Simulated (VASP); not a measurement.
Input of a VASP 6.6.1 run:

INCAR

```
SYSTEM = SnO2
PREC = Accurate
ENCUT = 520
EDIFF = 1E-7
ISMEAR = -1
SIGMA = 0.02
LREAL = .False.
LASPH = .True.
NELM = 100
ALGO = Normal
ISIF = 2
LWAVE = .False.
LCHARG = .False.
LDIPOL = .True.
IDIPOL = 3
DIPOL = 0.5 0.5 0.312
GGA = PS
NBANDS = 20
```

The input KPOINTS:

```
regular mesh
0
Gamma
  12 12 1
  0 0 0
```

File POSCAR:

```
SnO2
1.0
    3.0646502427      0.0000000000      0.0000000000
   -1.5323251213      2.6540649639      0.0000000000
    0.0000000000      0.0000000000     28.8864204808
Sn O
1 2
Direct
    0.3333333333      0.6666666667      0.3115650832
    0.6666666667      0.3333333333      0.3538397483
    0.6666666667      0.3333333333      0.2692904181
```

Potentials or basis: VASP PAW PBE potentials, release 64 (Sn_d, O).

Command:

```sh
$ cat potpaw_PBE.64/Sn_d/POTCAR potpaw_PBE.64/O/POTCAR > POTCAR
$ mpirun -np 1 vasp_std > vasp.out
```

Q: Estimate the band gap on the k mesh.

A: 0.66 eV, indirect (least direct gap 1.38 eV).

Q: What does it give for the largest force?

A: 0.072 eV/Å.

Forces on the atoms (eV/Å):
```
Sn   0.000  0.000  0.000
O    0.000  0.000  0.072
O    0.000  0.000 -0.072
```

Caveat: the PAW data sets were made with another functional, which shifts forces and pressure a little; spin-orbit coupling is left out, which moves the levels of the heavy elements.

Run time: the PBEsol single point behind this (3 atoms in its input) took 87 s of wall time on one MPI rank of AMD EPYC 9R45 (Zen 5). The host was shared with other jobs, which can slow a run.
